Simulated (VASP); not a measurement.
# SnBrCl3 (P4mm) in VASP: notebook

Aim: see how the results for SnBrCl3 move with the level of theory and the settings. Levels: PBE, r2SCAN. Tasks: single point, relaxation of cell and atoms.

All numbers are computed with VASP 6.6.1; they aren't measurements. Logs are shortened: lines on timing, memory, paths and dates and some standing lists are left out, and cuts for length are marked.

## (1) The cell of the first run

It takes space group P4mm (No. 99, tetragonal). The conventional cell has a = 4.817 Å, b = 4.817 Å, c = 6.342 Å, α = 90.00°, β = 90.00°, γ = 90.00°. Within 4.6 Å of Sn (site symmetry 4mm) lie 12 Cl at 3.53 to 3.98 Å and 4 Br at 3.84 Å. Within 3.5 Å of Br (site symmetry 4mm) lie 5 Cl at 2.69 to 2.79 Å. Cl (site symmetry 2mm) has 2 Br at 2.79 Å and 6 Cl at 3.29 to 3.41 Å within 3.7 Å. Within 3.7 Å of Cl (site symmetry 4mm) lie 2 Br at 2.69 to 3.65 Å and 4 Cl at 3.29 Å and 4 Sn at 3.53 Å.

The cell was generated, and may not be a known phase.

## (2) Single point, PBE

INCAR

```
  PREC = Accurate
  ENCUT = 520
  EDIFF = 1E-7
  ISMEAR = 0
  SIGMA = 0.1
  LREAL = F
  LASPH = T
  NELM = 60
  ALGO = Normal
  ISIF = 2
  LWAVE = F
  LCHARG = F
  GGA = PE
  NBANDS = 29
```

KPOINTS

```
regular mesh
0
Gamma
  4 4 4
```

POSCAR

```
SnBrCl3
1.0
    4.8173188100      0.0000000000      0.0000000000
    0.0000000000      4.8173188100      0.0000000000
    0.0000000000      0.0000000000      6.3423505000
Sn Br Cl
1 1 3
Direct
    0.5000000000      0.5000000000      0.6952151100
    0.0000000000      0.0000000000      0.9733234000
    0.5000000000      0.0000000000      0.1952777100
    0.0000000000      0.5000000000      0.1952777100
    0.0000000000      0.0000000000      0.5491080900
```

Potentials or basis: VASP PAW PBE potentials, release 64 (Sn_d, Br, Cl).

Launch:

```sh
cat potpaw_PBE.64/Sn_d/POTCAR potpaw_PBE.64/Br/POTCAR potpaw_PBE.64/Cl/POTCAR > POTCAR
mpirun -np 1 vasp_std > vasp.out
```

OUTCAR:

```text
PREC = Accurate
   ENCUT = 520
   EDIFF = 1E-7
   ISMEAR = 0
   LREAL = F
   LASPH = T
   NELM = 60
   ISIF = 2
   GGA = PE

 ion  position               nearest neighbor table
   1  0.500  0.500  0.695-
   2  0.000  0.000  0.973-   5 2.69
   3  0.500  0.000  0.195-
   4  0.000  0.500  0.195-
   5  0.000  0.000  0.549-   2 2.69

  LATTYP: Found a simple tetragonal cell.
 ALAT       =     4.8173188100
 C/A-ratio  =     1.3165727140

  Lattice vectors:

 A1 = (   4.8173188100,   0.0000000000,   0.0000000000)
 A2 = (   0.0000000000,   4.8173188100,   0.0000000000)
 A3 = (   0.0000000000,   0.0000000000,   6.3423505000)

Analysis of symmetry for initial positions (statically):
=====================================================================
 Subroutine PRICEL returns:
 Original cell was already a primitive cell.

 Routine SETGRP: Setting up the symmetry group for a
 simple tetragonal supercell.

 Subroutine GETGRP returns: Found  8 space group operations
 (whereof  8 operations were pure point group operations)
 out of a pool of 16 trial point group operations.

The static configuration has the point symmetry C_4v.

Analysis of symmetry for dynamics (positions and initial velocities):
=====================================================================
 Subroutine PRICEL returns:
 Original cell was already a primitive cell.

 Routine SETGRP: Setting up the symmetry group for a
 simple tetragonal supercell.

 Subroutine GETGRP returns: Found  8 space group operations
 (whereof  8 operations were pure point group operations)
 out of a pool of 16 trial point group operations.

The dynamic configuration has the point symmetry C_4v.

 Subroutine INISYM returns: Found  8 space group operations
 (whereof  8 operations are pure point group operations),
 and found     1 'primitive' translations

----------------------------------------------------------------------------------------

                                     Primitive cell

  volume of cell :     147.1841

  direct lattice vectors                    reciprocal lattice vectors
     4.817318810  0.000000000  0.000000000     0.207584351  0.000000000  0.000000000
     0.000000000  4.817318810  0.000000000     0.000000000  0.207584351  0.000000000
     0.000000000  0.000000000  6.342350500     0.000000000  0.000000000  0.157670252

  length of vectors
     4.817318810  4.817318810  6.342350500     0.207584351  0.207584351  0.157670252

  position of ions in fractional coordinates (direct lattice)
     0.500000000  0.500000000  0.695215110
     0.000000000  0.000000000  0.973323400
     0.500000000  0.000000000  0.195277710
     0.000000000  0.500000000  0.195277710
     0.000000000  0.000000000  0.549108090

  ion indices of the primitive-cell ions
   primitive index   ion index
                 1           1
                 2           2
                 3           3
                 4           4
                 5           5

----------------------------------------------------------------------------------------

 KPOINTS: regular mesh

Automatic generation of k-mesh.
 Grid dimensions read from file:
 generate k-points for:    4    4    4

 Generating k-lattice:

  Cartesian coordinates                     Fractional coordinates (reciprocal lattice)
     0.051896088  0.000000000  0.000000000     0.250000000  0.000000000  0.000000000
     0.000000000  0.051896088  0.000000000     0.000000000  0.250000000  0.000000000
     0.000000000  0.000000000  0.039417563     0.000000000  0.000000000  0.250000000

  Length of vectors
     0.051896088  0.051896088  0.039417563

  Shift w.r.t. Gamma in fractional coordinates (k-lattice)
     0.000000000  0.000000000  0.000000000

 Subroutine IBZKPT returns following result:
 ===========================================

 Found     18 irreducible k-points:

 Following reciprocal coordinates:
            Coordinates               Weight
  0.000000  0.000000  0.000000      1.000000
  0.250000  0.000000  0.000000      4.000000
  0.500000  0.000000  0.000000      2.000000
  0.250000  0.250000  0.000000      4.000000
  0.500000  0.250000  0.000000      4.000000
  0.500000  0.500000  0.000000      1.000000
[... 10 lines left out ...]
  0.500000  0.250000  0.500000      4.000000
  0.500000  0.500000  0.500000      1.000000
   k-points           NKPTS =     18   k-points in BZ     NKDIM =     18   number of bands    NBANDS=     29
   number of dos      NEDOS =    301   number of ions     NIONS =      5
   total plane-waves  NPLWV =  62208
   dimension x,y,z NGX =    36 NGY =   36 NGZ =   48
   dimension x,y,z NGXF=    72 NGYF=   72 NGZF=   96
   ions per type =               1   1   3
   NGX,Y,Z   is equivalent  to a cutoff of  12.42, 12.42, 12.58 a.u.
   NGXF,Y,Z  is equivalent  to a cutoff of  24.85, 24.85, 25.16 a.u.
 SYSTEM =  unknown system
   PREC   = accura    normal or accurate (medium, high low for compatibility)
   ISTART =      0    job   : 0-new  1-cont  2-samecut
   ICHARG =      2    charge: 1-file 2-atom 10-const
   ISPIN  =      1    spin polarized calculation?
   LNONCOLLINEAR =      F non collinear calculations
   LSORBIT =      F    spin-orbit coupling
   LASPH  =      T    aspherical Exc in radial PAW
   ENCUT  =  520.0 eV  38.22 Ry    6.18 a.u.   8.96  8.96 11.79*2*pi/ulx,y,z
   NELM   =     60;   NELMIN=  2; NELMDL= -5     # of ELM steps
   EDIFF  = 0.1E-06   stopping-criterion for ELM
   LREAL  =      F    real-space projection
   EDIFFG = 0.1E-05   stopping-criterion for IOM
   NSW    =      0    number of steps for IOM
   IBRION =     -1    ionic relax: 0-MD 1-quasi-New 2-CG
   NFREE  =      0    steps in history (QN), initial steepest desc. (CG)
   ISIF   =      2    stress and relaxation
   ISYM   =      2    0-nonsym 1-usesym 2-fastsym
   POTIM  = 0.5000    time-step for ionic-motion
   TEBEG  =    0.0;   TEEND  =   0.0 temperature during run
   PSTRESS=    0.0 pullay stress
   NELECT =      42.0000    total number of electrons
   NUPDOWN=      -1.0000    fix difference up-down
   EMIN   =  10.00;   EMAX   =-10.00  energy-range for DOS
   EFERMI =   0.00;   METHOD = LEGACY
   ISMEAR =     0;   SIGMA  =   0.10  broadening in eV -4-tet -1-fermi 0-gaus
   EFERMI_NEDOS =   21; number of points for ismear=-14 and -15
   IALGO  =     38    algorithm
   IMIX   =      4    mixing-type and parameters
     AMIX     =   0.40;   BMIX     =  1.00
     AMIX_MAG =   1.60;   BMIX_MAG =  1.00
  volume/ion in A,a.u.               =      29.44       198.65
  Fermi-wavevector in a.u.,A,eV,Ry     =   1.077799  2.036744 15.805203  1.161650
  Thomas-Fermi vector in A             =   2.213720
   LORBIT       =      0    0 simple, 1 ext, 2 COOP (PROOUT), +10 PAW based schemes
   GGA     = PE    functional components
   LHFCALC =     F    Hartree Fock is set to
   AEXX    =    0.0000 exact exchange contribution
   IVDW    =     0    specifies the selected vdW correction
   LEPSILON=     F    determine dielectric tensor
   LRPA    =     F    only Hartree local field effects (RPA)
 non-spin polarized calculation
 Gauss-broadening in eV      SIGMA  =   0.10
  energy-cutoff  :      520.00
  volume of cell :      147.18
 maximum number of plane-waves:      4016
 NGX is ok and might be reduce to    36

 number of electron      42.0000005 magnetization

 Free energy of the ion-electron system (eV)
  ---------------------------------------------------
  ext. energy  EPLUGINS =         0.00000000
  ---------------------------------------------------
  free energy    TOTEN  =        -9.10609858 eV

  energy without entropy =       -9.05831560  energy(sigma->0) =       -9.08220709

 E-fermi :   2.2560     XC(G=0):  -8.4624

 val. band max:        2.2519205413   @ k =   0.5000   0.2500   0.0000
 cond. band min:       2.2659315166   @ k =   0.2500   0.2500   0.5000
 fundamental gap:      0.0140109753
 Fermi energy:         2.2559662660

 k-point     1 :       0.0000    0.0000    0.0000
  band No.  band energies     occupation
      1     -21.0179      2.00000
      2     -21.0105      2.00000
      3     -21.0105      2.00000
      4     -21.0028      2.00000
      5     -20.9932      2.00000
      6     -13.5591      2.00000
[... 21 lines left out ...]
     28       9.2113      0.00000
     29       9.8628      0.00000

 k-point     2 :       0.2500    0.0000    0.0000
  band No.  band energies     occupation
      1     -21.0176      2.00000
      2     -21.0108      2.00000
      3     -21.0105      2.00000
      4     -21.0021      2.00000
      5     -20.9935      2.00000
      6     -13.4556      2.00000
[... 21 lines left out ...]
     28      10.1272      0.00000
     29      10.4000      0.00000

 k-point     3 :       0.5000    0.0000    0.0000
  band No.  band energies     occupation
      1     -21.0173      2.00000
      2     -21.0111      2.00000
      3     -21.0105      2.00000
      4     -21.0013      2.00000
      5     -20.9938      2.00000
      6     -13.3353      2.00000
[... 21 lines left out ...]
     28      10.3132      0.00000
     29      10.6640      0.00000

 k-point     4 :       0.2500    0.2500    0.0000
  band No.  band energies     occupation
      1     -21.0172      2.00000
      2     -21.0108      2.00000
      3     -21.0108      2.00000
      4     -21.0013      2.00000
      5     -20.9939      2.00000
      6     -13.3527      2.00000
[... 21 lines left out ...]
     28      10.0998      0.00000
     29      10.3330      0.00000

 k-point     5 :       0.5000    0.2500    0.0000
  band No.  band energies     occupation
      1     -21.0169      2.00000
      2     -21.0110      2.00000
      3     -21.0107      2.00000
      4     -21.0005      2.00000
      5     -20.9944      2.00000
      6     -13.2330      2.00000
[... 21 lines left out ...]
     28      10.7149      0.00000
     29      10.8932      0.00000
[... 318 lines left out ...]
     28      10.9420      0.00000
     29      11.0775      0.00000

 k-point    16 :       0.2500    0.2500    0.5000
  band No.  band energies     occupation
      1     -21.0172      2.00000
      2     -21.0108      2.00000
      3     -21.0108      2.00000
      4     -21.0013      2.00000
      5     -20.9939      2.00000
      6     -13.2024      2.00000
[... 21 lines left out ...]
     28      10.3276      0.00000
     29      10.5041      0.00000

 k-point    17 :       0.5000    0.2500    0.5000
  band No.  band energies     occupation
      1     -21.0169      2.00000
      2     -21.0111      2.00000
      3     -21.0107      2.00000
      4     -21.0005      2.00000
      5     -20.9943      2.00000
      6     -13.1051      2.00000
[... 21 lines left out ...]
     28      10.2898      0.00000
     29      10.9328      0.00000

 k-point    18 :       0.5000    0.5000    0.5000
  band No.  band energies     occupation
      1     -21.0166      2.00000
      2     -21.0110      2.00000
      3     -21.0110      2.00000
      4     -20.9998      2.00000
      5     -20.9949      2.00000
      6     -13.0203      2.00000
[... 21 lines left out ...]
     28       9.9402      0.00000
     29      10.0915      0.00000

------------------------ aborting loop because EDIFF is reached ----------------------------------------

  FORCE on cell =-STRESS in cart. coord.  units (eV):
  Direction    XX          YY          ZZ          XY          YZ          ZX
  --------------------------------------------------------------------------------------
  -------------------------------------------------------------------------------------
  Total       -0.2428541     -0.2428541      0.0093184      0.0000000      0.0000000      0.0000000
  in kB       -2.6435952     -2.6435952      0.1014357      0.0000000      0.0000000      0.0000000
  external PRESSURE =      -1.7285849 kB  Pullay stress =       0.0000000 kB

 VOLUME and BASIS-vectors are now :
 -----------------------------------------------------------------------------
  energy-cutoff  :      520.00
  volume of cell :      147.18
      direct lattice vectors                 reciprocal lattice vectors
     4.817318810  0.000000000  0.000000000     0.207584351  0.000000000  0.000000000
     0.000000000  4.817318810  0.000000000     0.000000000  0.207584351  0.000000000
     0.000000000  0.000000000  6.342350500     0.000000000  0.000000000  0.157670252

 POSITION                                       TOTAL-FORCE (eV/Angst)
 -----------------------------------------------------------------------------------
      2.40866      2.40866      4.40930         0.000000     -0.000000     -0.089163
      0.00000      0.00000      6.17316         0.000000      0.000000     -0.558012
      2.40866      0.00000      1.23852         0.000000      0.000000      0.366709
      0.00000      2.40866      1.23852         0.000000      0.000000      0.366709
      0.00000      0.00000      3.48264         0.000000      0.000000     -0.086244
 -----------------------------------------------------------------------------------
    total drift:                                0.000000      0.000000      0.000833

  FREE ENERGIE OF THE ION-ELECTRON SYSTEM (eV)
  ---------------------------------------------------
  free  energy   TOTEN  =        -9.1060985808 eV

  energy  without entropy=       -9.0583155985  energy(sigma->0) =       -9.08220709
```

It took 60 s on 1 thread of Intel Xeon Platinum 8488C (Sapphire Rapids), shared host; peak memory 0.27 GiB.

Results:

| Quantity | Value |
| --- | --- |
| Free energy | -9.1061 eV |
| Pressure | -0.2 GPa |
| Largest force | 0.558 eV/Å |
| Band gap on the k mesh | zero (bands 21 and 22 overlap by 0.45 eV) |

Forces in eV/Å, atoms in the order of the input:
```
Sn   0.000  0.000 -0.089
Br   0.000  0.000 -0.558
Cl   0.000  0.000  0.367
Cl   0.000  0.000  0.367
Cl   0.000  0.000 -0.086
```

Stress tensor (GPa, compression positive):
```
-0.26  0.00  0.00
 0.00 -0.26  0.00
 0.00  0.00  0.01
```

Caveat: semilocal functionals underestimate gaps, and a narrow one can read as zero; spin-orbit coupling is left out, which moves the levels of the heavy elements.

## (3) Single point, PBE

This run uses another cell than the first one, of 38.15 Å³/atom.

INCAR

```
SYSTEM = SnBrCl3
PREC = Accurate ; ENCUT = 520
EDIFF = 1E-7 ; ISMEAR = 0
SIGMA = 0.1 ; LREAL = .False.
LASPH = .True. ; NELM = 100
ALGO = Normal ; ISIF = 2
LWAVE = .False. ; LCHARG = .True.
GGA = PE ; LELF = .True.
LVHAR = .True. ; NBANDS = 29
```

KPOINTS

```
Automatic mesh
0
Gamma
  4 4 4
  0 0 0
```

POSCAR

```
SnBrCl3
1.0
    4.8725308014      0.0000000000      0.0000000000
    0.0000000000      4.8725308014      0.0000000000
    0.0000000000      0.0000000000      8.0353192661
Sn Br Cl
1 1 3
Direct
    0.5000000000      0.5000000000      0.4388798790
    0.0000000000      0.0000000000      0.9292180481
    0.5000000000      0.0000000000      0.2909406233
    0.0000000000      0.5000000000      0.2909406233
    0.0000000000      0.0000000000      0.6582228462
```

Potentials or basis: VASP PAW PBE potentials, release 64 (Sn_d, Br, Cl).

Launch:

```sh
cat potpaw_PBE.64/Sn_d/POTCAR potpaw_PBE.64/Br/POTCAR potpaw_PBE.64/Cl/POTCAR > POTCAR
mpirun -np 1 vasp_std > vasp.out
```

OUTCAR:

```text
SYSTEM = SnBrCl3
   PREC = Accurate
   ENCUT = 520
   EDIFF = 1E-7
   ISMEAR = 0
   LREAL = .False.
   LASPH = .True.
   NELM = 100
   ISIF = 2
   GGA = PE

 ion  position               nearest neighbor table
   1  0.500  0.500  0.439-   3 2.71   4 2.71   3 2.71   4 2.71
   2  0.000  0.000  0.929-   5 2.18
   3  0.500  0.000  0.291-   1 2.71   1 2.71
   4  0.000  0.500  0.291-   1 2.71   1 2.71
   5  0.000  0.000  0.658-   2 2.18

  LATTYP: Found a simple tetragonal cell.
 ALAT       =     4.8725308014
[... 768 lines left out ...]
  --------------------------------------------------------------------------------------
  -------------------------------------------------------------------------------------
  Total       -0.0068926     -0.0068926     -0.0418289      0.0000000      0.0000000      0.0000000
  in kB       -0.0578872     -0.0578872     -0.3512975      0.0000000      0.0000000      0.0000000
  external PRESSURE =      -0.1556907 kB  Pullay stress =       0.0000000 kB

 VOLUME and BASIS-vectors are now :
 -----------------------------------------------------------------------------
  energy-cutoff  :      520.00
  volume of cell :      190.77
      direct lattice vectors                 reciprocal lattice vectors
     4.872530801  0.000000000  0.000000000     0.205232156  0.000000000  0.000000000
     0.000000000  4.872530801  0.000000000     0.000000000  0.205232156  0.000000000
     0.000000000  0.000000000  8.035319266     0.000000000  0.000000000  0.124450562

 POSITION                                       TOTAL-FORCE (eV/Angst)
 -----------------------------------------------------------------------------------
      2.43627      2.43627      3.52654        -0.000000      0.000000      0.011855
      0.00000      0.00000      7.46656        -0.000000     -0.000000     -0.032113
      2.43627      0.00000      2.33780        -0.000000     -0.000000     -0.006581
      0.00000      2.43627      2.33780         0.000000     -0.000000     -0.006581
      0.00000      0.00000      5.28903        -0.000000     -0.000000      0.033419
 -----------------------------------------------------------------------------------
    total drift:                                0.000000      0.000000      0.000265

  FREE ENERGIE OF THE ION-ELECTRON SYSTEM (eV)
  ---------------------------------------------------
  free  energy   TOTEN  =       -13.5571385574 eV

  energy  without entropy=      -13.5571385574  energy(sigma->0) =      -13.55713856
```

Wall time 86 s (1 thread of Intel Xeon Platinum 8488C (Sapphire Rapids), shared host); peak memory 0.31 GiB.

What came out:

| Quantity | Value |
| --- | --- |
| Free energy | -13.5571 eV |
| Pressure | 0.0 GPa |
| Largest force | 0.033 eV/Å |
| Band gap on the k mesh | 1.66 eV (least direct gap 1.80 eV) |

Forces on the atoms (eV/Å):
```
Sn   0.000  0.000  0.012
Br   0.000  0.000 -0.032
Cl   0.000  0.000 -0.007
Cl   0.000  0.000 -0.007
Cl   0.000  0.000  0.033
```

Levels at points of the mesh, in eV from the valence-band top:
```
           k point  band 18  band 19  band 20  band 21  band 22  band 23  band 24  band 25
(0.00, 0.00, 0.00)    -0.72    -0.72    -0.58    -0.58     1.98     2.31     5.05     5.05
(0.50, 0.00, 0.00)    -1.19    -0.59    -0.55    -0.10     1.92     4.00     4.32     4.91
(0.50, 0.50, 0.00)    -0.88    -0.53    -0.53    -0.03     1.77     4.29     4.29     5.05
(0.00, 0.00, 0.50)    -0.84    -0.81    -0.40    -0.40     1.66     2.35     4.98     4.98
(0.50, 0.00, 0.50)    -1.33    -0.94    -0.45     0.00     1.93     3.98     4.42     4.89
(0.50, 0.50, 0.50)    -0.89    -0.84    -0.84    -0.03     2.03     4.39     4.39     5.11
```

Caveat: spin-orbit coupling is left out, which moves the levels of the heavy elements; this functional lacks dispersion, which binds layers or chains, so the pressure and a relaxed spacing across them are unreliable. A k mesh can miss the band edges.

(Part 1 of 2 ends here.)
